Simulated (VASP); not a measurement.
# InSe (C2/m) in VASP: single point with PBEsol

Aim: the single point of InSe with PBEsol.

Program: VASP 6.6.1. These are calculated values, not measurements. Logs are shortened: lines on timing, memory, paths and dates and some standing lists are left out, and cuts for length are marked.

## Step 1: The cell of the first run

Symmetry: C2/m, No. 12, monoclinic system. Conventional cell: a = 11.749 Å, b = 4.111 Å, c = 4.565 Å, α = 90.00°, β = 110.64°, γ = 90.00°. Within 3.8 Å of In (site symmetry m) lie 5 Se at 2.67 to 3.56 Å and 3 In at 2.79 to 3.73 Å. Within 3.6 Å of Se (site symmetry m) lie 5 In at 2.67 to 3.56 Å and 3 Se at 3.40 to 3.58 Å.

## Step 2: Single point, PBEsol

INCAR

```
SYSTEM = InSe
PREC = Accurate ; ENCUT = 500
EDIFF = 1E-6 ; ISMEAR = 0
SIGMA = 0.02 ; LREAL = .False.
LASPH = .True. ; NELM = 120
ALGO = Normal ; ISIF = 2
LWAVE = .False. ; LCHARG = .True.
GGA = PS ; LELF = .True.
LVHAR = .True. ; NBANDS = 27
GGA_COMPAT = .False.
```

KPOINTS

```
regular mesh
0
Gamma
  4 4 4
  0 0 0
```

POSCAR

```
InSe
1.0
    5.8737883466     -2.0555339809      0.0830706590
    5.8737883466      2.0555339809      0.0830706590
   -1.6692226498      0.0000000000      4.2483732588
In Se
2 2
Direct
    0.1142011497      0.1142011497      0.9708990761
    0.8857988503      0.8857988503      0.0291009239
    0.3452893269      0.3452893269      0.3625032440
    0.6547106731      0.6547106731      0.6374967560
```

Potentials or basis: VASP PAW PBE potentials, release 64 (In_d, Se).

Run with:

```bash
$ cat potpaw_PBE.64/In_d/POTCAR potpaw_PBE.64/Se/POTCAR > POTCAR
$ mpirun -np 1 vasp_std > vasp.out
```

OUTCAR:

```text
SYSTEM = InSe
   PREC = Accurate
   ENCUT = 500
   EDIFF = 1E-6
   ISMEAR = 0
   LREAL = .False.
   LASPH = .True.
   NELM = 120
   ISIF = 2
   GGA = PS

 ion  position               nearest neighbor table
   1  0.114  0.114  0.971-   3 2.67   4 2.70   4 2.70   2 2.79   2 3.73   2 3.73
   2  0.886  0.886  0.029-   4 2.67   3 2.70   3 2.70   1 2.79   1 3.73   1 3.73
   3  0.345  0.345  0.363-   1 2.67   2 2.70   2 2.70
   4  0.655  0.655  0.637-   2 2.67   1 2.70   1 2.70

  LATTYP: Found a base centered monoclinic cell.
 ALAT       =    11.7487514698
 B/A-ratio  =     0.3499153057
 C/A-ratio  =     0.3885123448
 COS(beta)  =    -0.3524956425

  Lattice vectors:

 A1 = (   5.8737883466,  -2.0555339809,   0.0830706590)
 A2 = (   5.8737883466,   2.0555339809,   0.0830706590)
 A3 = (  -1.6692226498,   0.0000000000,   4.2483732588)

Analysis of symmetry for initial positions (statically):
=====================================================================
 Subroutine PRICEL returns:
 Original cell was already a primitive cell.

 Routine SETGRP: Setting up the symmetry group for a
 base centered monoclinic supercell.

 Subroutine GETGRP returns: Found  4 space group operations
 (whereof  4 operations were pure point group operations)
 out of a pool of  4 trial point group operations.

The static configuration has the point symmetry C_2h.

Analysis of symmetry for dynamics (positions and initial velocities):
=====================================================================
 Subroutine PRICEL returns:
 Original cell was already a primitive cell.

 Routine SETGRP: Setting up the symmetry group for a
 base centered monoclinic supercell.

 Subroutine GETGRP returns: Found  4 space group operations
 (whereof  4 operations were pure point group operations)
 out of a pool of  4 trial point group operations.

The dynamic configuration has the point symmetry C_2h.

 Subroutine INISYM returns: Found  4 space group operations
 (whereof  4 operations are pure point group operations),
 and found     1 'primitive' translations

----------------------------------------------------------------------------------------

                                     Primitive cell

  volume of cell :     103.1578

  direct lattice vectors                    reciprocal lattice vectors
     5.873788347 -2.055533981  0.083070659     0.084653540 -0.243245796  0.033261109
     5.873788347  2.055533981  0.083070659     0.084653540  0.243245796  0.033261109
    -1.669222650  0.000000000  4.248373259    -0.003310550  0.000000000  0.234083470

  length of vectors
     6.223625167  6.223625167  4.564534982     0.259694129  0.259694129  0.234106879

  position of ions in fractional coordinates (direct lattice)
     0.114201150  0.114201150  0.970899076
     0.885798850  0.885798850  0.029100924
     0.345289327  0.345289327  0.362503244
     0.654710673  0.654710673  0.637496756

  ion indices of the primitive-cell ions
   primitive index   ion index
                 1           1
                 2           2
                 3           3
                 4           4

----------------------------------------------------------------------------------------

 KPOINTS: regular mesh

Automatic generation of k-mesh.
 Grid dimensions read from file:
 generate k-points for:    4    4    4

 Generating k-lattice:

  Cartesian coordinates                     Fractional coordinates (reciprocal lattice)
     0.021163385 -0.060811449  0.008315277     0.250000000 -0.000000000  0.000000000
     0.021163385  0.060811449  0.008315277    -0.000000000  0.250000000  0.000000000
    -0.000827637  0.000000000  0.058520868     0.000000000  0.000000000  0.250000000

  Length of vectors
     0.064923532  0.064923532  0.058526720

  Shift w.r.t. Gamma in fractional coordinates (k-lattice)
     0.000000000  0.000000000  0.000000000

 Subroutine IBZKPT returns following result:
 ===========================================

 Found     24 irreducible k-points:

 Following reciprocal coordinates:
            Coordinates               Weight
  0.000000  0.000000  0.000000      1.000000
  0.250000 -0.000000  0.000000      4.000000
  0.500000 -0.000000  0.000000      2.000000
  0.250000  0.250000  0.000000      2.000000
  0.500000  0.250000  0.000000      4.000000
 -0.250000  0.250000  0.000000      2.000000
[... 16 lines left out ...]
 -0.250000  0.250000  0.500000      2.000000
  0.500000  0.500000  0.500000      1.000000
   k-points           NKPTS =     24   k-points in BZ     NKDIM =     24   number of bands    NBANDS=     27
   number of dos      NEDOS =    301   number of ions     NIONS =      4
   total plane-waves  NPLWV =  82944
   dimension x,y,z NGX =    48 NGY =   48 NGZ =   36
   dimension x,y,z NGXF=    96 NGYF=   96 NGZF=   72
   ions per type =               2   2
   NGX,Y,Z   is equivalent  to a cutoff of  12.82, 12.82, 13.11 a.u.
   NGXF,Y,Z  is equivalent  to a cutoff of  25.64, 25.64, 26.22 a.u.
 SYSTEM =  InSe
   PREC   = accura    normal or accurate (medium, high low for compatibility)
   ISTART =      0    job   : 0-new  1-cont  2-samecut
   ICHARG =      2    charge: 1-file 2-atom 10-const
   ISPIN  =      1    spin polarized calculation?
   LNONCOLLINEAR =      F non collinear calculations
   LSORBIT =      F    spin-orbit coupling
   LASPH  =      T    aspherical Exc in radial PAW
   ENCUT  =  500.0 eV  36.75 Ry    6.06 a.u.  11.35 11.35  8.32*2*pi/ulx,y,z
   NELM   =    120;   NELMIN=  2; NELMDL= -5     # of ELM steps
   EDIFF  = 0.1E-05   stopping-criterion for ELM
   LREAL  =      F    real-space projection
   EDIFFG = 0.1E-04   stopping-criterion for IOM
   NSW    =      0    number of steps for IOM
   IBRION =     -1    ionic relax: 0-MD 1-quasi-New 2-CG
   NFREE  =      0    steps in history (QN), initial steepest desc. (CG)
   ISIF   =      2    stress and relaxation
   ISYM   =      2    0-nonsym 1-usesym 2-fastsym
   POTIM  = 0.5000    time-step for ionic-motion
   TEBEG  =    0.0;   TEEND  =   0.0 temperature during run
   PSTRESS=    0.0 pullay stress
   NELECT =      38.0000    total number of electrons
   NUPDOWN=      -1.0000    fix difference up-down
   EMIN   =  10.00;   EMAX   =-10.00  energy-range for DOS
   EFERMI =   0.00;   METHOD = LEGACY
   ISMEAR =     0;   SIGMA  =   0.02  broadening in eV -4-tet -1-fermi 0-gaus
   EFERMI_NEDOS =   21; number of points for ismear=-14 and -15
   IALGO  =     38    algorithm
   IMIX   =      4    mixing-type and parameters
     AMIX     =   0.40;   BMIX     =  1.00
     AMIX_MAG =   1.60;   BMIX_MAG =  1.00
  volume/ion in A,a.u.               =      25.79       174.04
  Fermi-wavevector in a.u.,A,eV,Ry     =   1.173551  2.217690 18.738242  1.377222
  Thomas-Fermi vector in A             =   2.309962
   LORBIT       =      0    0 simple, 1 ext, 2 COOP (PROOUT), +10 PAW based schemes
   GGA     = PS    functional components
   LHFCALC =     F    Hartree Fock is set to
   AEXX    =    0.0000 exact exchange contribution
   IVDW    =     0    specifies the selected vdW correction
   LEPSILON=     F    determine dielectric tensor
   LRPA    =     F    only Hartree local field effects (RPA)
 non-spin polarized calculation
 Gauss-broadening in eV      SIGMA  =   0.02
  energy-cutoff  :      500.00
  volume of cell :      103.16
 maximum number of plane-waves:      2649
 NGX is ok and might be reduce to    48

 number of electron      38.0000000 magnetization

 Free energy of the ion-electron system (eV)
  ---------------------------------------------------
  ext. energy  EPLUGINS =         0.00000000
  ---------------------------------------------------
  free energy    TOTEN  =       -15.55976719 eV

  energy without entropy =      -15.55976719  energy(sigma->0) =      -15.55976719

 E-fermi :   4.8183     XC(G=0):  -9.8216

 val. band max:        4.6776706291   @ k =   0.0000   0.0000   0.5000
 cond. band min:       5.7355034744   @ k =   0.0000   0.0000   0.5000
 fundamental gap:      1.0578328453
 Fermi energy:         4.8182841382

 k-point     1 :       0.0000    0.0000    0.0000
  band No.  band energies     occupation
      1      -9.6888      2.00000
      2      -9.5831      2.00000
      3      -9.3530      2.00000
      4      -9.3375      2.00000
      5      -9.3012      2.00000
      6      -9.2954      2.00000
[... 19 lines left out ...]
     26      11.8462      0.00000
     27      13.6696      0.00000

 k-point     2 :       0.2500   -0.0000    0.0000
  band No.  band energies     occupation
      1      -9.6723      2.00000
      2      -9.5798      2.00000
      3      -9.4823      2.00000
      4      -9.3467      2.00000
      5      -9.3079      2.00000
      6      -9.2864      2.00000
[... 19 lines left out ...]
     26      11.8802      0.00000
     27      12.8820      0.00000

 k-point     3 :       0.5000   -0.0000    0.0000
  band No.  band energies     occupation
      1      -9.6624      2.00000
      2      -9.6222      2.00000
      3      -9.4788      2.00000
      4      -9.3974      2.00000
      5      -9.3109      2.00000
      6      -9.2890      2.00000
[... 19 lines left out ...]
     26      12.1829      0.00000
     27      13.5897      0.00000

 k-point     4 :       0.2500    0.2500    0.0000
  band No.  band energies     occupation
      1      -9.6971      2.00000
      2      -9.5392      2.00000
      3      -9.3948      2.00000
      4      -9.3414      2.00000
      5      -9.3074      2.00000
      6      -9.3021      2.00000
[... 19 lines left out ...]
     26      11.8131      0.00000
     27      13.0077      0.00000
[... 516 lines left out ...]
      4      -9.3993      2.00000
      5      -9.3376      2.00000
      6      -9.2694      2.00000
[... 19 lines left out ...]
     26      11.6745      0.00000
     27      12.8894      0.00000

 k-point    23 :      -0.2500    0.2500    0.5000
  band No.  band energies     occupation
      1      -9.7013      2.00000
      2      -9.6993      2.00000
      3      -9.5265      2.00000
      4      -9.3790      2.00000
      5      -9.3177      2.00000
      6      -9.2592      2.00000
[... 19 lines left out ...]
     26      12.6855      0.00000
     27      13.2669      0.00000

 k-point    24 :       0.5000    0.5000    0.5000
  band No.  band energies     occupation
      1      -9.6867      2.00000
      2      -9.4745      2.00000
      3      -9.4342      2.00000
      4      -9.4081      2.00000
      5      -9.3373      2.00000
      6      -9.2993      2.00000
[... 19 lines left out ...]
     26      12.0076      0.00000
     27      12.8219      0.00000

------------------------ aborting loop because EDIFF is reached ----------------------------------------

  FORCE on cell =-STRESS in cart. coord.  units (eV):
  Direction    XX          YY          ZZ          XY          YZ          ZX
  --------------------------------------------------------------------------------------
  -------------------------------------------------------------------------------------
  Total       -0.0524543      0.2271493     -0.0826026      0.0000000      0.0000000     -0.0255792
  in kB       -0.8146841      3.5279279     -1.2829275      0.0000000      0.0000000     -0.3972789
  external PRESSURE =       0.4767721 kB  Pullay stress =       0.0000000 kB

 VOLUME and BASIS-vectors are now :
 -----------------------------------------------------------------------------
  energy-cutoff  :      500.00
  volume of cell :      103.16
      direct lattice vectors                 reciprocal lattice vectors
     5.873788347 -2.055533981  0.083070659     0.084653540 -0.243245796  0.033261109
     5.873788347  2.055533981  0.083070659     0.084653540  0.243245796  0.033261109
    -1.669222650  0.000000000  4.248373259    -0.003310550  0.000000000  0.234083470

 POSITION                                       TOTAL-FORCE (eV/Angst)
 -----------------------------------------------------------------------------------
     -0.27906      0.00000      4.14372         0.004272      0.000000      0.007492
     10.35741      0.00000      0.27080        -0.004272      0.000000     -0.007492
      3.45121      0.00000      1.59742        -0.001570      0.000000      0.026415
      6.62714      0.00000      2.81710         0.001570      0.000000     -0.026415
 -----------------------------------------------------------------------------------
    total drift:                                0.000000     -0.000000     -0.000000

  FREE ENERGIE OF THE ION-ELECTRON SYSTEM (eV)
  ---------------------------------------------------
  free  energy   TOTEN  =       -15.5597671921 eV

  energy  without entropy=      -15.5597671921  energy(sigma->0) =      -15.55976719
```

It took 73 s on 1 thread of Intel Xeon 8481C, shared host; peak memory 0.29 GiB.

What came out:

| Property | Result |
| --- | --- |
| Free energy | -15.5598 eV |
| Pressure | 0.0 GPa |
| Largest force | 0.026 eV/Å |
| Band gap on the k mesh | 1.06 eV |

Forces in eV/Å, atoms in the order of the input:
```
In   0.004  0.000  0.007
In  -0.004  0.000 -0.007
Se  -0.002  0.000  0.026
Se   0.002  0.000 -0.026
```

Stress tensor (GPa, compression positive):
```
-0.08  0.00 -0.04
 0.00  0.35  0.00
-0.04  0.00 -0.13
```

Caveat: the PAW data sets were made with another functional, which shifts forces and pressure a little; spin-orbit coupling is left out, which moves the levels of the heavy elements. A k mesh can miss the band edges.
